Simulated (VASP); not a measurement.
# C (P6_222) in VASP: notebook

C is run at these levels: PBE; tasks: single point, relaxation of cell and atoms.

Everything below comes from runs of VASP 6.6.1. Logs are shortened: lines on timing, memory, paths and dates and some standing lists are left out, and cuts for length are marked.

## 1. The cell of the first run

Symmetry: P6_222, No. 180, hexagonal system. The conventional cell has a = 2.433 Å, b = 2.433 Å, c = 2.734 Å, α = 90.00°, β = 90.00°, γ = 120.00°. C (site symmetry 222) has 4 C at 1.52 Å within 2.0 Å.

The cell was generated, and may not be a known phase.

## 2. Single point, PBE

File INCAR:

```
ALGO = Normal
EDIFF = 1E-6
ENCUT = 600
GGA = PE
GGA_COMPAT = F
ISIF = 2
ISMEAR = 0
LASPH = T
LCHARG = T
LELF = T
LREAL = F
LVHAR = T
LWAVE = F
NBANDS = 13
NELM = 120
PREC = Accurate
SIGMA = 0.1
```

File KPOINTS:

```
k-points
0
Gamma
  9 9 6
```

File POSCAR:

```
C
1.0
    2.4328369000      0.0000000000      0.0000000000
   -1.2164184500      2.1068985600      0.0000000000
    0.0000000000      0.0000000000      2.7343254000
C
3
Direct
    0.0000000000      0.5000000000      0.6666666700
    0.5000000000      0.5000000000      0.3333333300
    0.5000000000      0.0000000000      0.0000000000
```

Potentials or basis: VASP PAW PBE potentials, release 64 (C).

Launch:

```sh
cat potpaw_PBE.64/C/POTCAR > POTCAR
mpirun -np 1 vasp_std > vasp.out
```

OUTCAR:

```text
EDIFF = 1E-6
   ENCUT = 600
   GGA = PE
   ISIF = 2
   ISMEAR = 0
   LASPH = T
   LREAL = F
   NELM = 120
   PREC = Accurate

 ion  position               nearest neighbor table
   1  0.000  0.500  0.667-   3 1.52   3 1.52   2 1.52   2 1.52
   2  0.500  0.500  0.333-   3 1.52   3 1.52   1 1.52   1 1.52
   3  0.500  0.000  0.000-   1 1.52   2 1.52   2 1.52   1 1.52

  LATTYP: Found a hexagonal cell.
 ALAT       =     2.4328369000
 C/A-ratio  =     1.1239246659

  Lattice vectors:

 A1 = (   2.4328369000,   0.0000000000,   0.0000000000)
 A2 = (  -1.2164184500,   2.1068985600,   0.0000000000)
 A3 = (   0.0000000000,   0.0000000000,   2.7343254000)

Analysis of symmetry for initial positions (statically):
=====================================================================
 Subroutine PRICEL returns:
 Original cell was already a primitive cell.

 Routine SETGRP: Setting up the symmetry group for a
 hexagonal supercell.

 Subroutine GETGRP returns: Found 12 space group operations
 (whereof  4 operations were pure point group operations)
 out of a pool of 24 trial point group operations.

The static configuration has the point symmetry D_2 .
 The point group associated with its full space group is D_6 .

Analysis of symmetry for dynamics (positions and initial velocities):
=====================================================================
 Subroutine PRICEL returns:
 Original cell was already a primitive cell.

 Routine SETGRP: Setting up the symmetry group for a
 hexagonal supercell.

 Subroutine GETGRP returns: Found 12 space group operations
 (whereof  4 operations were pure point group operations)
 out of a pool of 24 trial point group operations.

The dynamic configuration has the point symmetry D_2 .
 The point group associated with its full space group is D_6 .

 Subroutine INISYM returns: Found 12 space group operations
 (whereof  4 operations are pure point group operations),
 and found     1 'primitive' translations

----------------------------------------------------------------------------------------

                                     Primitive cell

  volume of cell :      14.0154

  direct lattice vectors                    reciprocal lattice vectors
     2.432836900  0.000000000  0.000000000     0.411042762  0.237315649  0.000000000
    -1.216418450  2.106898560  0.000000000     0.000000000  0.474631299  0.000000000
     0.000000000  0.000000000  2.734325400     0.000000000  0.000000000  0.365720920

  length of vectors
     2.432836900  2.432836901  2.734325400     0.474631299  0.474631299  0.365720920

  position of ions in fractional coordinates (direct lattice)
     0.000000000  0.500000000  0.666666670
     0.500000000  0.500000000  0.333333330
     0.500000000  0.000000000  0.000000000

  ion indices of the primitive-cell ions
   primitive index   ion index
                 1           1
                 2           2
                 3           3

----------------------------------------------------------------------------------------

 KPOINTS: k-points

Automatic generation of k-mesh.
 Grid dimensions read from file:
 generate k-points for:    9    9    6

 Generating k-lattice:

  Cartesian coordinates                     Fractional coordinates (reciprocal lattice)
     0.045671418  0.026368405  0.000000000     0.111111111  0.000000000  0.000000000
     0.000000000  0.052736811  0.000000000     0.000000000  0.111111111  0.000000000
     0.000000000  0.000000000  0.060953487     0.000000000  0.000000000  0.166666667

  Length of vectors
     0.052736811  0.052736811  0.060953487

  Shift w.r.t. Gamma in fractional coordinates (k-lattice)
     0.000000000  0.000000000  0.000000000

 Subroutine IBZKPT returns following result:
 ===========================================

 Found     48 irreducible k-points:

 Following reciprocal coordinates:
            Coordinates               Weight
  0.000000  0.000000  0.000000      1.000000
  0.111111 -0.000000  0.000000      6.000000
  0.222222 -0.000000  0.000000      6.000000
  0.333333 -0.000000  0.000000      6.000000
  0.444444 -0.000000  0.000000      6.000000
  0.111111  0.111111  0.000000      6.000000
[... 16 lines left out ...]
  0.333333  0.222222  0.166667     24.000000
  0.333333  0.333333  0.166667      4.000000
 [... further k-points ...]
   k-points           NKPTS =     48   k-points in BZ     NKDIM =     48   number of bands    NBANDS=     13
   number of dos      NEDOS =    301   number of ions     NIONS =      3
   total plane-waves  NPLWV =   9600
   dimension x,y,z NGX =    20 NGY =   20 NGZ =   24
   dimension x,y,z NGXF=    40 NGYF=   40 NGZF=   48
   ions per type =               3
   NGX,Y,Z   is equivalent  to a cutoff of  13.67, 13.67, 14.59 a.u.
   NGXF,Y,Z  is equivalent  to a cutoff of  27.33, 27.33, 29.18 a.u.
 SYSTEM =  unknown system
   PREC   = accura    normal or accurate (medium, high low for compatibility)
   ISTART =      0    job   : 0-new  1-cont  2-samecut
   ICHARG =      2    charge: 1-file 2-atom 10-const
   ISPIN  =      1    spin polarized calculation?
   LNONCOLLINEAR =      F non collinear calculations
   LSORBIT =      F    spin-orbit coupling
   LASPH  =      T    aspherical Exc in radial PAW
   ENCUT  =  600.0 eV  44.10 Ry    6.64 a.u.   4.86  4.86  5.46*2*pi/ulx,y,z
   NELM   =    120;   NELMIN=  2; NELMDL= -5     # of ELM steps
   EDIFF  = 0.1E-05   stopping-criterion for ELM
   LREAL  =      F    real-space projection
[... 7 lines left out ...]
   TEBEG  =    0.0;   TEEND  =   0.0 temperature during run
   PSTRESS=    0.0 pullay stress
   NELECT =      12.0000    total number of electrons
   NUPDOWN=      -1.0000    fix difference up-down
   EMIN   =  10.00;   EMAX   =-10.00  energy-range for DOS
   EFERMI =   0.00;   METHOD = LEGACY
   ISMEAR =     0;   SIGMA  =   0.10  broadening in eV -4-tet -1-fermi 0-gaus
   EFERMI_NEDOS =   21; number of points for ismear=-14 and -15
   IALGO  =     38    algorithm
   IMIX   =      4    mixing-type and parameters
     AMIX     =   0.40;   BMIX     =  1.00
     AMIX_MAG =   1.60;   BMIX_MAG =  1.00
  volume/ion in A,a.u.               =       4.67        31.53
  Fermi-wavevector in a.u.,A,eV,Ry     =   1.554532  2.937639 32.879423  2.416569
  Thomas-Fermi vector in A             =   2.658604
   LORBIT       =      0    0 simple, 1 ext, 2 COOP (PROOUT), +10 PAW based schemes
   GGA     = PE    functional components
   LHFCALC =     F    Hartree Fock is set to
   AEXX    =    0.0000 exact exchange contribution
   IVDW    =     0    specifies the selected vdW correction
   LEPSILON=     F    determine dielectric tensor
   LRPA    =     F    only Hartree local field effects (RPA)
 non-spin polarized calculation
 Gauss-broadening in eV      SIGMA  =   0.10
  energy-cutoff  :      600.00
  volume of cell :       14.02
 maximum number of plane-waves:       486
 NGX is ok and might be reduce to    20
   NGX =  9   NGY =  9   NGZ = 11

 number of electron      12.0000003 magnetization

 Free energy of the ion-electron system (eV)
  ---------------------------------------------------
  ext. energy  EPLUGINS =         0.00000000
  ---------------------------------------------------
  free energy    TOTEN  =       -23.20720885 eV

  energy without entropy =      -23.20720885  energy(sigma->0) =      -23.20720885

 E-fermi :  13.4753     XC(G=0): -14.5300

 val. band max:       13.0141575574   @ k =   0.0000   0.0000   0.5000
 cond. band min:      15.2212041319   @ k =   0.4444  -0.0000   0.0000
 fundamental gap:      2.2070465745
 Fermi energy:        13.4753408691

 k-point     1 :       0.0000    0.0000    0.0000
  band No.  band energies     occupation
      1     -11.3326      2.00000
      2       3.8757      2.00000
      3       3.8757      2.00000
      4       6.7503      2.00000
      5      11.8574      2.00000
      6      11.8574      2.00000
      7      22.7971      0.00000
      8      22.7971      0.00000
      9      24.3255      0.00000
     10      24.3255      0.00000
     11      24.5792      0.00000
     12      25.8670      0.00000
     13      27.7145      0.00000

 k-point     2 :       0.1111   -0.0000    0.0000
  band No.  band energies     occupation
      1     -11.0017      2.00000
      2       4.0894      2.00000
      3       4.1460      2.00000
      4       5.9371      2.00000
      5      10.5829      2.00000
      6      11.4228      2.00000
      7      22.2692      0.00000
      8      23.3848      0.00000
      9      23.5704      0.00000
     10      24.2859      0.00000
     11      25.4192      0.00000
     12      25.7765      0.00000
     13      29.0289      0.00000

 k-point     3 :       0.2222   -0.0000    0.0000
  band No.  band energies     occupation
      1     -10.0143      2.00000
      2       3.3756      2.00000
      3       4.8550      2.00000
      4       4.9316      2.00000
      5       8.7043      2.00000
      6      10.4774      2.00000
      7      19.6393      0.00000
      8      21.6073      0.00000
      9      23.4680      0.00000
     10      24.9339      0.00000
     11      27.1988      0.00000
     12      27.2484      0.00000
     13      31.5538      0.00000

 k-point     4 :       0.3333   -0.0000    0.0000
  band No.  band energies     occupation
      1      -8.3930      2.00000
      2       0.1431      2.00000
      3       5.7016      2.00000
      4       6.1316      2.00000
      5       7.5088      2.00000
      6       9.5074      2.00000
      7      17.0142      0.00000
      8      19.3177      0.00000
      9      22.8350      0.00000
     10      24.4211      0.00000
     11      29.6310      0.00000
     12      29.7373      0.00000
     13      32.2246      0.00000

 k-point     5 :       0.4444   -0.0000    0.0000
  band No.  band energies     occupation
      1      -6.2554      2.00000
      2      -2.9796      2.00000
      3       6.4223      2.00000
      4       6.9337      2.00000
      5       7.4878      2.00000
      6       8.6071      2.00000
      7      15.2212      0.00000
      8      17.7518      0.00000
      9      22.3611      0.00000
     10      24.1278      0.00000
     11      30.6211      0.00000
     12      31.4373      0.00000
     13      32.4600      0.00000
[... 257 lines left out ...]
 k-point    22 :       0.2222    0.2222    0.1667
  band No.  band energies     occupation
      1      -7.0011      2.00000
      2       0.4103      2.00000
      3       2.8738      2.00000
      4       3.5295      2.00000
      5       8.1342      2.00000
      6      10.5212      2.00000
      7      17.9316      0.00000
      8      19.8289      0.00000
      9      22.3481      0.00000
     10      24.4389      0.00000
     11      26.2842      0.00000
     12      31.0357      0.00000
     13      35.7936      0.00000

 k-point    23 :       0.3333    0.2222    0.1667
  band No.  band energies     occupation
      1      -4.9153      2.00000
      2      -1.9461      2.00000
      3       2.0867      2.00000
      4       4.5438      2.00000
      5       6.9180      2.00000
      6      10.0436      2.00000
      7      18.4678      0.00000
      8      19.8820      0.00000
      9      21.0858      0.00000
     10      24.2290      0.00000
     11      27.1913      0.00000
     12      31.6086      0.00000
     13      36.8799      0.00000

 k-point    24 :       0.3333    0.3333    0.1667
  band No.  band energies     occupation
      1      -3.0458      2.00000
      2      -3.0400      2.00000
      3       0.4747      2.00000
      4       5.6780      2.00000
      5       6.2437      2.00000
      6       9.5670      2.00000
      7      18.6344      0.00000
      8      20.8229      0.00000
      9      20.8805      0.00000
     10      24.6231      0.00000
     11      26.0660      0.00000
     12      32.1857      0.00000
     13      37.4165      0.00000

 [... further k-points ...]

------------------------ aborting loop because EDIFF is reached ----------------------------------------

  FORCE on cell =-STRESS in cart. coord.  units (eV):
  Direction    XX          YY          ZZ          XY          YZ          ZX
  --------------------------------------------------------------------------------------
  -------------------------------------------------------------------------------------
  Total       10.1890339     10.1890339      4.4952749      0.0000000     -0.0000000      0.0000000
  in kB     1164.7608709   1164.7608723    513.8779913      0.0000000     -0.0000000      0.0000000
  external PRESSURE =     947.7999115 kB  Pullay stress =       0.0000000 kB

 VOLUME and BASIS-vectors are now :
 -----------------------------------------------------------------------------
  energy-cutoff  :      600.00
  volume of cell :       14.02
      direct lattice vectors                 reciprocal lattice vectors
     2.432836900  0.000000000  0.000000000     0.411042762  0.237315649  0.000000000
    -1.216418450  2.106898560  0.000000000     0.000000000  0.474631299  0.000000000
     0.000000000  0.000000000  2.734325400     0.000000000  0.000000000  0.365720920

 POSITION                                       TOTAL-FORCE (eV/Angst)
 -----------------------------------------------------------------------------------
     -0.60821      1.05345      1.82288         0.000000      0.000000      0.000000
      0.60821      1.05345      0.91144         0.000000      0.000000      0.000000
      1.21642      0.00000      0.00000        -0.000000     -0.000000     -0.000000
 -----------------------------------------------------------------------------------
    total drift:                                0.000000     -0.000000      0.000003

  FREE ENERGIE OF THE ION-ELECTRON SYSTEM (eV)
  ---------------------------------------------------
  free  energy   TOTEN  =       -23.2072088527 eV

  energy  without entropy=      -23.2072088527  energy(sigma->0) =      -23.20720885
```

Run time: 7 s. Hardware: 1 thread of Intel Xeon 8481C, shared host; peak memory 0.12 GiB.

What came out:

```yaml
Free_energy: -23.2072 eV
Pressure: 94.8 GPa
Band_gap_on_the_k_mesh: 2.21 eV (least direct gap 6.20 eV)
```

Caveat: the stress differs along the axes, from 51 to 116 GPa. A k mesh can miss the band edges.

## 3. Single point, PBE

This run uses another cell than the first one, of 5.49 Å³/atom.

File INCAR:

```
PREC = Accurate ; ENCUT = 600
EDIFF = 1E-6 ; ISMEAR = 0
SIGMA = 0.02 ; LREAL = F
LASPH = T ; NELM = 120
ALGO = Normal ; ISIF = 2
LWAVE = F ; LCHARG = T
GGA = PE ; LELF = T
LVHAR = T ; NBANDS = 13
GGA_COMPAT = F
```

File KPOINTS:

```
Automatic mesh
0
Gamma
  12 12 10
```

File POSCAR:

```
C
1.0
    2.6053361359      0.0000000000      0.0000000000
   -1.3026680679      2.2562872791      0.0000000000
    0.0000000000      0.0000000000      2.8002794157
C
3
Direct
    0.0000000000      0.5000000000      0.6666666667
    0.5000000000      0.5000000000      0.3333333333
    0.5000000000      0.0000000000      0.0000000000
```

Potentials or basis: VASP PAW PBE potentials, release 64 (C).

Launch:

```sh
cat potpaw_PBE.64/C/POTCAR > POTCAR
mpirun -np 1 vasp_std > vasp.out
```

Run time: 33 s. Hardware: 1 thread of Intel Xeon 8481C, shared host; peak memory 0.14 GiB.

The run converged. Its results:

```
Free energy            : -23.9363 eV
Pressure               : 0.0 GPa
Band gap on the k mesh : 1.93 eV (least direct gap 4.64 eV)
```

Stress tensor (GPa, compression positive):
```
0.00 0.00 0.00
0.00 0.00 0.00
0.00 0.00 0.12
```

Levels at points of the mesh, in eV from the valence-band top:
| k point | band 2 | band 3 | band 4 | band 5 | band 6 | band 7 | band 8 | band 9 | band 10 | band 11 |
| --- | --- | --- | --- | --- | --- | --- | --- | --- | --- | --- |
| (0.00, 0.00, 0.00) | -8.04 | -8.04 | -6.57 | -1.87 | -1.87 | 6.82 | 6.82 | 9.37 | 9.73 | 9.73 |
| (0.50, 0.00, 0.00) | -15.75 | -6.11 | -5.68 | -5.50 | -4.22 | 1.93 | 4.11 | 8.13 | 8.62 | 14.54 |
| (0.00, 0.00, 0.50) | -18.63 | -3.14 | -3.14 | -1.61 | 0.00 | 4.92 | 4.92 | 7.26 | 7.26 | 8.84 |
| (0.50, 0.00, 0.50) | -13.88 | -12.20 | -11.72 | -4.47 | -3.38 | 2.71 | 4.01 | 10.15 | 12.32 | 13.27 |

A k mesh can miss the band edges.

[end of part 1 of 2]
